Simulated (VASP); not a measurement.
# Mg2BeS3 (Imm2) in VASP: further runs

Mg2BeS3 is run at these levels: PBE; tasks: single point.

Everything below comes from runs of VASP 6.6.1. Logs are shortened: lines on timing, memory, paths and dates and some standing lists are left out, and cuts for length are marked.

## (1) The cell of the first run

It takes space group Imm2 (No. 44, orthorhombic). Conventional cell: a = 3.786 Å, b = 11.494 Å, c = 5.494 Å, α = 90.00°, β = 90.00°, γ = 90.00°. Within 3.2 Å of Mg (site symmetry m) lie 4 S at 2.44 to 2.46 Å. Within 2.8 Å of Be (site symmetry mm2) lie 4 S at 2.12 to 2.22 Å. S (site symmetry m) has 1 Be at 2.12 Å and 3 Mg at 2.44 to 2.46 Å within 2.8 Å. Within 2.9 Å of S (site symmetry mm2) lie 2 Be at 2.22 Å and 2 Mg at 2.46 Å.

## (2) Single point, PBE

INCAR reads:

```
SYSTEM = Mg2BeS3
PREC     = Accurate       ! precision mode
ENCUT    = 600            ! plane-wave cutoff, eV
EDIFF    = 1E-6           ! SCF threshold, eV
ISMEAR   = 0              ! smearing method
SIGMA    = 0.15           ! smearing width, eV
LREAL    = .FALSE.        ! projectors in reciprocal space
LASPH    = .TRUE.         ! aspherical terms in the spheres
NELM     = 120            ! most SCF steps
ALGO     = Normal         ! electronic algorithm
ISIF     = 2              ! what is computed and relaxed
LWAVE    = .FALSE.        ! write WAVECAR
LCHARG   = .FALSE.        ! write CHGCAR
GGA      = PE             ! functional
NBANDS   = 21             ! bands
GGA_COMPAT= .FALSE.
```

KPOINTS reads:

```
Automatic mesh
0
G
  4 4 4
  0 0 0
```

POSCAR reads:

```
Mg2BeS3
1.0
   -1.8928721964      5.7469834376      2.7471381676
    1.8928721964     -5.7469834376      2.7471381676
    1.8928721964      5.7469834376     -2.7471381676
Mg Be S
2 1 3
Direct
    0.3368515230     -0.0018795616      0.3387310846
    0.6593893538     -0.0018795616      0.6612689154
   -0.0059462615     -0.0059462615      0.0000000000
    0.9297869317      0.7774136090      0.1523733227
    0.6250402863      0.7774136090      0.8476266773
    0.2048781667      0.7048781667      0.5000000000
```

Potentials or basis: VASP PAW PBE potentials, release 64 (Mg, Be, S).

Run with:

```bash
> cat potpaw_PBE.64/Mg/POTCAR potpaw_PBE.64/Be/POTCAR potpaw_PBE.64/S/POTCAR > POTCAR
> mpirun -np 1 vasp_std > vasp.out
```

OUTCAR:

```text
SYSTEM = Mg2BeS3
   PREC = Accurate
   ENCUT = 600
   EDIFF = 1E-6
   ISMEAR = 0
   LREAL = .FALSE.
   LASPH = .TRUE.
   NELM = 120
   ISIF = 2
   GGA = PE

 ion  position               nearest neighbor table
   1  0.337  0.998  0.339-   5 2.44   5 2.44   6 2.46   4 2.46
   2  0.659  0.998  0.661-   4 2.44   4 2.44   6 2.46   5 2.46
   3  0.994  0.994  0.000-   4 2.12   5 2.12   6 2.22   6 2.22
   4  0.930  0.777  0.152-   3 2.12   2 2.44   2 2.44   1 2.46
   5  0.625  0.777  0.848-   3 2.12   1 2.44   1 2.44   2 2.46
   6  0.205  0.705  0.500-   3 2.22   3 2.22   1 2.46   2 2.46

  LATTYP: Found a body centered orthorhombic cell.
 ALAT       =     3.7857443928
 B/A-ratio  =     1.4513067352
 C/A-ratio  =     3.0361180478

  Lattice vectors:

 A1 = (  -1.8928721964,   5.7469834376,  -2.7471381676)
 A2 = (   1.8928721964,   5.7469834376,   2.7471381676)
 A3 = (   1.8928721964,  -5.7469834376,  -2.7471381676)

Analysis of symmetry for initial positions (statically):
=====================================================================
 Subroutine PRICEL returns:
 Original cell was already a primitive cell.

 Routine SETGRP: Setting up the symmetry group for a
 body centered orthorhombic supercell.

 Subroutine GETGRP returns: Found  4 space group operations
 (whereof  4 operations were pure point group operations)
 out of a pool of  8 trial point group operations.

The static configuration has the point symmetry C_2v.

Analysis of symmetry for dynamics (positions and initial velocities):
=====================================================================
 Subroutine PRICEL returns:
 Original cell was already a primitive cell.

 Routine SETGRP: Setting up the symmetry group for a
 body centered orthorhombic supercell.

 Subroutine GETGRP returns: Found  4 space group operations
 (whereof  4 operations were pure point group operations)
 out of a pool of  8 trial point group operations.

The dynamic configuration has the point symmetry C_2v.

 Subroutine INISYM returns: Found  4 space group operations
 (whereof  4 operations are pure point group operations),
 and found     1 'primitive' translations

----------------------------------------------------------------------------------------

                                     Primitive cell

  volume of cell :     119.5368

  direct lattice vectors                    reciprocal lattice vectors
    -1.892872196  5.746983438  2.747138168     0.000000000  0.087002165  0.182007591
     1.892872196 -5.746983438  2.747138168     0.264148843  0.000000000  0.182007591
     1.892872196  5.746983438 -2.747138168     0.264148843  0.087002165  0.000000000

  length of vectors
     6.645114890  6.645114890  6.645114890     0.201732843  0.320782441  0.278107871

  position of ions in fractional coordinates (direct lattice)
     0.336851523  0.998120438  0.338731085
     0.659389354  0.998120438  0.661268915
     0.994053739  0.994053739  0.000000000
     0.929786932  0.777413609  0.152373323
     0.625040286  0.777413609  0.847626677
     0.204878167  0.704878167  0.500000000

  ion indices of the primitive-cell ions
   primitive index   ion index
                 1           1
                 2           2
                 3           3
                 4           4
                 5           5
                 6           6

----------------------------------------------------------------------------------------

 KPOINTS: Automatic mesh

Automatic generation of k-mesh.
 Grid dimensions read from file:
 generate k-points for:    4    4    4

 Generating k-lattice:

  Cartesian coordinates                     Fractional coordinates (reciprocal lattice)
     0.000000000  0.021750541  0.045501898     0.250000000  0.000000000 -0.000000000
     0.066037211  0.000000000  0.045501898     0.000000000  0.250000000 -0.000000000
     0.066037211  0.021750541  0.000000000    -0.000000000  0.000000000  0.250000000

  Length of vectors
     0.050433211  0.080195610  0.069526968

  Shift w.r.t. Gamma in fractional coordinates (k-lattice)
     0.000000000  0.000000000  0.000000000

 Subroutine IBZKPT returns following result:
 ===========================================

 Found     18 irreducible k-points:

 Following reciprocal coordinates:
            Coordinates               Weight
  0.000000  0.000000  0.000000      1.000000
  0.250000  0.000000 -0.000000      4.000000
  0.500000  0.000000 -0.000000      2.000000
  0.000000  0.250000  0.000000      4.000000
  0.250000  0.250000  0.000000      8.000000
  0.500000  0.250000  0.000000      8.000000
[... 10 lines left out ...]
 -0.250000 -0.250000  0.250000      2.000000
  0.500000  0.500000  0.500000      1.000000
   k-points           NKPTS =     18   k-points in BZ     NKDIM =     18   number of bands    NBANDS=     21
   number of dos      NEDOS =    301   number of ions     NIONS =      6
   total plane-waves  NPLWV = 157464
   dimension x,y,z NGX =    54 NGY =   54 NGZ =   54
   dimension x,y,z NGXF=   108 NGYF=  108 NGZF=  108
   ions per type =               2   1   3
   NGX,Y,Z   is equivalent  to a cutoff of  13.51, 13.51, 13.51 a.u.
   NGXF,Y,Z  is equivalent  to a cutoff of  27.02, 27.02, 27.02 a.u.
 SYSTEM =  Mg2BeS3
   PREC   = accura    normal or accurate (medium, high low for compatibility)
   ISTART =      0    job   : 0-new  1-cont  2-samecut
   ICHARG =      2    charge: 1-file 2-atom 10-const
   ISPIN  =      1    spin polarized calculation?
   LNONCOLLINEAR =      F non collinear calculations
   LSORBIT =      F    spin-orbit coupling
   LASPH  =      T    aspherical Exc in radial PAW
   ENCUT  =  600.0 eV  44.10 Ry    6.64 a.u.  13.27 13.27 13.27*2*pi/ulx,y,z
   NELM   =    120;   NELMIN=  2; NELMDL= -5     # of ELM steps
   EDIFF  = 0.1E-05   stopping-criterion for ELM
   LREAL  =      F    real-space projection
   EDIFFG = 0.1E-04   stopping-criterion for IOM
   NSW    =      0    number of steps for IOM
   IBRION =     -1    ionic relax: 0-MD 1-quasi-New 2-CG
   NFREE  =      0    steps in history (QN), initial steepest desc. (CG)
   ISIF   =      2    stress and relaxation
   ISYM   =      2    0-nonsym 1-usesym 2-fastsym
   POTIM  = 0.5000    time-step for ionic-motion
   TEBEG  =    0.0;   TEEND  =   0.0 temperature during run
   PSTRESS=    0.0 pullay stress
   NELECT =      24.0000    total number of electrons
   NUPDOWN=      -1.0000    fix difference up-down
   EMIN   =  10.00;   EMAX   =-10.00  energy-range for DOS
   EFERMI =   0.00;   METHOD = LEGACY
   ISMEAR =     0;   SIGMA  =   0.15  broadening in eV -4-tet -1-fermi 0-gaus
   EFERMI_NEDOS =   21; number of points for ismear=-14 and -15
   IALGO  =     38    algorithm
   IMIX   =      4    mixing-type and parameters
     AMIX     =   0.40;   BMIX     =  1.00
     AMIX_MAG =   1.60;   BMIX_MAG =  1.00
  volume/ion in A,a.u.               =      19.92       134.45
  Fermi-wavevector in a.u.,A,eV,Ry     =   0.958616  1.811522 12.503000  0.918945
  Thomas-Fermi vector in A             =   2.087739
   LORBIT       =      0    0 simple, 1 ext, 2 COOP (PROOUT), +10 PAW based schemes
   GGA     = PE    functional components
   LHFCALC =     F    Hartree Fock is set to
   AEXX    =    0.0000 exact exchange contribution
   IVDW    =     0    specifies the selected vdW correction
   LEPSILON=     F    determine dielectric tensor
   LRPA    =     F    only Hartree local field effects (RPA)
 non-spin polarized calculation
 Gauss-broadening in eV      SIGMA  =   0.15
  energy-cutoff  :      600.00
  volume of cell :      119.54
 maximum number of plane-waves:      4020
 NGX is ok and might be reduce to    54

 number of electron      23.9999999 magnetization

 Free energy of the ion-electron system (eV)
  ---------------------------------------------------
  ext. energy  EPLUGINS =         0.00000000
  ---------------------------------------------------
  free energy    TOTEN  =       -26.62967202 eV

  energy without entropy =      -26.62967202  energy(sigma->0) =      -26.62967202

 E-fermi :   2.6921     XC(G=0):  -8.7393

 val. band max:        2.0000592811   @ k =   0.0000   0.0000   0.0000
 cond. band min:       5.3645784805   @ k =   0.5000   0.5000   0.5000
 fundamental gap:      3.3645191994
 Fermi energy:         2.6921485340

 k-point     1 :       0.0000    0.0000    0.0000
  band No.  band energies     occupation
      1     -10.0858      2.00000
      2      -8.9293      2.00000
      3      -8.8431      2.00000
      4      -1.8305      2.00000
      5      -0.9690      2.00000
      6      -0.6014      2.00000
[... 13 lines left out ...]
     20      10.0590      0.00000
     21      11.0354      0.00000

 k-point     2 :       0.2500    0.0000   -0.0000
  band No.  band energies     occupation
      1      -9.9283      2.00000
      2      -9.0401      2.00000
      3      -8.9472      2.00000
      4      -1.9404      2.00000
      5      -1.3999      2.00000
      6      -0.0531      2.00000
[... 13 lines left out ...]
     20       9.5576      0.00000
     21      10.5576      0.00000

 k-point     3 :       0.5000    0.0000   -0.0000
  band No.  band energies     occupation
      1      -9.6694      2.00000
      2      -9.2346      2.00000
      3      -9.0740      2.00000
      4      -2.0688      2.00000
      5      -0.9626      2.00000
      6      -0.5499      2.00000
[... 13 lines left out ...]
     20       9.6042      0.00000
     21       9.8126      0.00000
[... 313 lines left out ...]
 k-point    17 :      -0.2500   -0.2500    0.2500
  band No.  band energies     occupation
      1      -9.6772      2.00000
      2      -9.1547      2.00000
      3      -9.1472      2.00000
      4      -1.7703      2.00000
      5      -1.5752      2.00000
      6      -0.2347      2.00000
[... 13 lines left out ...]
     20       9.8270      0.00000
     21      10.3338      0.00000

 k-point    18 :       0.5000    0.5000    0.5000
  band No.  band energies     occupation
      1      -9.7617      2.00000
      2      -9.4057      2.00000
      3      -8.8072      2.00000
      4      -1.6500      2.00000
      5      -0.6430      2.00000
      6      -0.1869      2.00000
[... 13 lines left out ...]
     20       9.7382      0.00000
     21       9.8329      0.00000

------------------------ aborting loop because EDIFF is reached ----------------------------------------

  FORCE on cell =-STRESS in cart. coord.  units (eV):
  Direction    XX          YY          ZZ          XY          YZ          ZX
  --------------------------------------------------------------------------------------
  -------------------------------------------------------------------------------------
  Total        0.0557718     -0.0225034     -0.0904274      0.0000000      0.0000000      0.0000000
  in kB        0.7475217     -0.3016181     -1.2120173      0.0000000      0.0000000      0.0000000
  external PRESSURE =      -0.2553712 kB  Pullay stress =       0.0000000 kB

 VOLUME and BASIS-vectors are now :
 -----------------------------------------------------------------------------
  energy-cutoff  :      600.00
  volume of cell :      119.54
      direct lattice vectors                 reciprocal lattice vectors
    -1.892872196  5.746983438  2.747138168     0.000000000  0.087002165  0.182007591
     1.892872196 -5.746983438  2.747138168     0.264148843  0.000000000  0.182007591
     1.892872196  5.746983438 -2.747138168     0.264148843  0.087002165  0.000000000

 POSITION                                       TOTAL-FORCE (eV/Angst)
 -----------------------------------------------------------------------------------
      1.89287     -1.85362      2.73681         0.000000     -0.028072      0.023305
      1.89287      1.85362      2.73681         0.000000      0.028072      0.023305
      0.00000      0.00000      5.46161        -0.000000      0.000000     -0.006903
      0.00000      1.75137      4.27133        -0.000000     -0.012721     -0.011421
      1.89287      3.99561      1.52419         0.000000      0.012721     -0.011421
      1.89287      0.00000      1.12566        -0.000000      0.000000     -0.016863
 -----------------------------------------------------------------------------------
    total drift:                                0.000000      0.000000     -0.000064

  FREE ENERGIE OF THE ION-ELECTRON SYSTEM (eV)
  ---------------------------------------------------
  free  energy   TOTEN  =       -26.6296720202 eV

  energy  without entropy=      -26.6296720202  energy(sigma->0) =      -26.62967202
```

Wall time 2.2 min (1 thread of Intel Xeon 8481C, shared host); peak memory 0.41 GiB.

Results:

```yaml
Free_energy: -26.6297 eV
Pressure: 0.0 GPa
Largest_force: 0.036 eV/Å
Band_gap_on_the_k_mesh: 3.36 eV (least direct gap 3.48 eV)
```

Forces in eV/Å, atoms in the order of the input:
```
Mg   0.000 -0.028  0.023
Mg   0.000  0.028  0.023
Be   0.000  0.000 -0.007
S    0.000 -0.013 -0.011
S    0.000  0.013 -0.011
S    0.000  0.000 -0.017
```

Stress tensor (GPa, compression positive):
```
 0.07  0.00  0.00
 0.00 -0.03  0.00
 0.00  0.00 -0.12
```

Caveat: the k points lie up to 0.44 Å⁻¹ apart. A k mesh can miss the band edges.

## (3) Single point, PBE

INCAR reads:

```
  PREC = Accurate
  ENCUT = 600
  EDIFF = 1E-6
  ISMEAR = 0
  SIGMA = 0.1
  LREAL = F
  LASPH = T
  NELM = 120
  ALGO = Normal
  ISIF = 2
  LWAVE = F
  LCHARG = F
  GGA = PE
  NBANDS = 36
  GGA_COMPAT = F
```

KPOINTS reads:

```
regular mesh
0
Gamma
  4 4 4
```

POSCAR reads:

```
Mg2BeS3
1.0
    3.7863806648      0.0000000000      0.0000000000
    1.8931903324     -5.7502479410      2.7471365333
    1.8931903324     -5.7502479410     -8.2414095999
Mg Be S
4 2 6
Direct
    0.3382898486      0.4917274815      0.8316928212
    0.3382898486      0.9917274815      0.3316928212
    0.6617101514      0.0065970274      0.6699826698
    0.6617101514      0.5065970274      0.1699826698
    0.0000000000      0.4969704143      0.5030295857
    0.0000000000      0.9969704143      0.0030295857
    0.1521360678      0.1604294535      0.5352984108
    0.1521360678      0.6604294535      0.0352984108
    0.8478639322      0.6168376570      0.6874344786
    0.8478639322      0.1168376570      0.1874344786
    0.5000000000      0.1024379662      0.8975620338
    0.5000000000      0.6024379662      0.3975620338
```

Potentials or basis: VASP PAW PBE potentials, release 64 (Mg, Be, S).

Run with:

```bash
> cat potpaw_PBE.64/Mg/POTCAR potpaw_PBE.64/Be/POTCAR potpaw_PBE.64/S/POTCAR > POTCAR
> mpirun -np 1 vasp_std > vasp.out
```

Wall time 3.5 min (1 thread of Oxide Virtual Turin-like, shared host); peak memory 0.44 GiB.

The run converged. Its results:

```
Free energy            : -53.2600 eV
Pressure               : -0.1 GPa
Largest force          : 0.013 eV/Å
Band gap on the k mesh : 3.37 eV
```

Forces in eV/Å, atoms in the order of the input:
```
Mg   0.000  0.001  0.003
Mg   0.000  0.001  0.003
Mg   0.000 -0.001  0.003
Mg   0.000 -0.001  0.003
Be   0.000  0.000  0.010
Be   0.000  0.000  0.010
S    0.000  0.009 -0.010
S    0.000  0.009 -0.010
S    0.000 -0.009 -0.010
S    0.000 -0.009 -0.010
S    0.000  0.000  0.004
S    0.000  0.000  0.004
```

Stress tensor (GPa, compression positive):
```
 0.07  0.00  0.00
 0.00 -0.12  0.00
 0.00  0.00 -0.16
```

Levels at points of the mesh, in eV from the valence-band top:
```tsv
k point	band 22	band 23	band 24	band 25	band 26	band 27
(0.00, 0.00, 0.00)	-0.20	-0.17	0.00	3.56	4.51	4.59
(0.50, 0.00, 0.00)	-0.92	-0.63	-0.56	3.48	4.74	5.07
(0.00, 0.50, 0.00)	-0.33	-0.18	-0.18	3.96	3.96	4.73
(0.50, 0.50, 0.00)	-1.10	-0.70	-0.70	4.27	4.27	4.85
(0.00, 0.00, 0.50)	-0.37	-0.17	-0.17	4.45	4.45	4.69
(0.00, 0.50, 0.50)	-0.32	-0.20	-0.12	3.37	4.51	5.10
```

Caveat: the k points lie up to 0.44 Å⁻¹ apart. A k mesh can miss the band edges.
